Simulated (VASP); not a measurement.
Crystal: YPt2.

```
CELL_PARAMETERS angstrom
0.00000 3.79500 3.79500
3.79500 0.00000 3.79500
3.79500 3.79500 0.00000
ATOMIC_POSITIONS crystal
Y 0.00000 0.00000 0.00000
Y 0.25000 0.25000 0.25000
Pt 0.62500 0.62500 0.62500
Pt 0.12500 0.62500 0.62500
Pt 0.62500 0.62500 0.12500
Pt 0.62500 0.12500 0.62500
```

Base run:

| Item | Value |
| --- | --- |
| Program | VASP 6.6.1 |
| Functional | PBEsol |
| Potentials or basis | VASP PAW PBE potentials, release 64 (Y_sv, Pt) |
| Cutoff | 500 eV |
| k mesh | 4 × 4 × 4 |
| Occupations | methfessel-paxton, width 0.05 eV |
| Spin | no spin polarisation |

Its results: band gap on the k mesh zero (bands 31 and 32 overlap by 0.75 eV); pressure 0.2 GPa.

Task: The run is repeated on the same cell with these changes: k mesh from 4 × 4 × 4 to 3 × 3 × 3. What comes out?

Result: Band gap on the k mesh zero (bands 31 and 32 overlap by 0.35 eV); pressure -1.0 GPa.

Caveats: some runs use coarse meshes; the PAW data sets were made with another functional, which shifts forces and pressure a little; spin-orbit coupling is left out, which moves the levels of the heavy elements.

Run times: of two timed runs behind this (PBEsol single point; inputs of 6 atoms), the shorter needed 22 s of wall time and the longer 25 s, on one MPI rank of Intel Xeon 8481C or Intel Xeon Platinum 8488C (Sapphire Rapids). Launch command: `mpirun -np 1 vasp_std > vasp.out`. The hosts were shared, so the times are rough.
